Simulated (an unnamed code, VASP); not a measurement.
## Li2O in VASP and in the unnamed code

File INCAR:

```
SYSTEM = Li2O
PREC = Accurate
ENCUT = 750
EDIFF = 1E-6
ISMEAR = 0
SIGMA = 0.1
LREAL = .False.
LASPH = .True.
NELM = 200
ALGO = Normal
ISIF = 2
LWAVE = .False.
LCHARG = .False.
LDAU = .True.
LDAUTYPE = 2
LDAUL = -1 1
LDAUU = 0 2.3
LDAUJ = 0 0
LDAUPRINT = 1
GGA = PE
NBANDS = 13
GGA_COMPAT = .False.
```

File KPOINTS:

```
Automatic mesh
0
Gamma
  6 6 6
  0 0 0
```

File POSCAR:

```
Li2O
1.0
    0.0000000000      2.3268543819      2.3268543819
    2.3268543819      0.0000000000      2.3268543819
    2.3268543819      2.3268543819      0.0000000000
Li O
2 1
Direct
    0.7500000000      0.7500000000      0.7500000000
    0.2500000000      0.2500000000      0.2500000000
    0.0000000000      0.0000000000      0.0000000000
```

Input for the unnamed code:

```yaml
crystal:
  lattice:
    - [0.0, 2.3268543819, 2.3268543819]
    - [2.3268543819, 0.0, 2.3268543819]
    - [2.3268543819, 2.3268543819, 0.0]
  atoms:
    - { symbol: Li, position: [0.75, 0.75, 0.75] }
    - { symbol: Li, position: [0.25, 0.25, 0.25] }
    - { symbol: O, position: [0.0, 0.0, 0.0] }
basis:
  ecutwfc: 420
kpoints:
  mp_grid: { grid: [6, 6, 6] }
hamiltonian:
  xc: pbe
  hubbard: { sites: [{ species: O, l: p, u_eff: 2.3 }] }
scf:
  occupations: { method: gaussian, width: 0.1 }
  max_iter: 100
output:
  forces: true
  stress: true
  eigenvalues: true
```

Alike in both runs: task single point; functional PBE; k mesh 6 × 6 × 6; occupations gaussian, width 0.1 eV; no spin polarisation; Hubbard terms O p U = 2.3 eV.

```csv
,VASP,unnamed code
version,VASP 6.6.1,unnamed code
potentials or method,"VASP PAW PBE potentials, release 64 (Li_sv, O)","scalar-relativistic, plane waves, PAW"
plane-wave cutoff (eV),750,420
valence electrons in the cell,12,12
```

```tsv
	VASP	unnamed code	unnamed code less VASP
gap on the k mesh at the Fermi level (eV)	5.00	5.68	+0.679
least direct gap on the mesh (eV)	5.19	5.88	+0.689
pressure (GPa)	-2.3	-3.3	-0.98
```

The programs project onto different local orbitals, so the same U acts differently, and such runs can settle in different states.

Time and hardware:

|  | VASP | unnamed code |
| --- | --- | --- |
| wall time | not given | 2.5 s |
| run on | 1 core | 1 thread |
| processor | Intel Xeon 8259CL | not recorded |
| launch command | `mpirun -np 1 vasp_std > vasp.out` | `dft run input.yaml --threads 1 --pin off --max-ram 1331MiB --backend cpu --events-out ev --progress --plain --runs-dir out` |

Each run was timed once on a host shared with other jobs, which can slow it. A run may also have computed things that aren't shown. The unnamed code was a development build. These times show the scale of the cost.
